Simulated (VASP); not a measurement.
TiO2:

```
CELL_PARAMETERS angstrom
4.59000 0.00000 0.00000
0.00000 4.59000 0.00000
0.00000 0.00000 2.96000
ATOMIC_POSITIONS crystal
O 0.32700 0.32700 0.00000
O 0.17300 0.82700 0.50000
O 0.67300 0.67300 0.00000
O 0.82700 0.17300 0.50000
Ti 0.00000 0.00000 0.00000
Ti 0.50000 0.50000 0.50000
```

Base run:

```yaml
Program: VASP 6.6.1
Functional: PBE
Potentials_or_basis: VASP PAW PBE potentials, release 64 (O, Ti_sv)
Cutoff: 600 eV
k_mesh: 5 × 5 × 8
Occupations: gaussian, width 0.02 eV
Spin: collinear spin
Starting_moments: "[0.0, 0.0, 0.0, 0.0, 2.0, 2.0] μB"
Fixed_moment: 4 μB
Hubbard_terms: Ti d U = 2.8 eV
```

Its results: pressure 54.1 GPa; site moments O +0.44; Ti +0.86 μB; largest force 4.783 eV/Å.

**Question.** The run is repeated on the same cell with these changes: fixed moment from 4 μB to 2 μB; moments at the start from [0.0, 0.0, 0.0, 0.0, 2.0, 2.0] to [0.0, 0.0, 0.0, 0.0, 1.0, 1.0]. What comes out?

**Answer.** Pressure 37.0 GPa; site moments O +0.20; Ti +0.46 μB; largest force 4.449 eV/Å.

Caveats: the total moment is fixed, so each spin has its own Fermi level and the state may be an excited one; forces of over 1 eV/Å act on the atoms, so gaps and moduli don't describe the material at rest; the stress differs along the axes, from 35 to 92 GPa (at least some runs); the stress differs along the axes, from 26 to 59 GPa (at least some runs).

Of two timed runs behind this (PBE+U single point; inputs of 6 atoms), the shorter took 3 min of wall time and the longer 5.5 min, on one MPI rank of virtual AMD Turin. Launch command: `mpirun -np 1 vasp_std > vasp.out`. The hosts were shared with other jobs, which can slow a run.
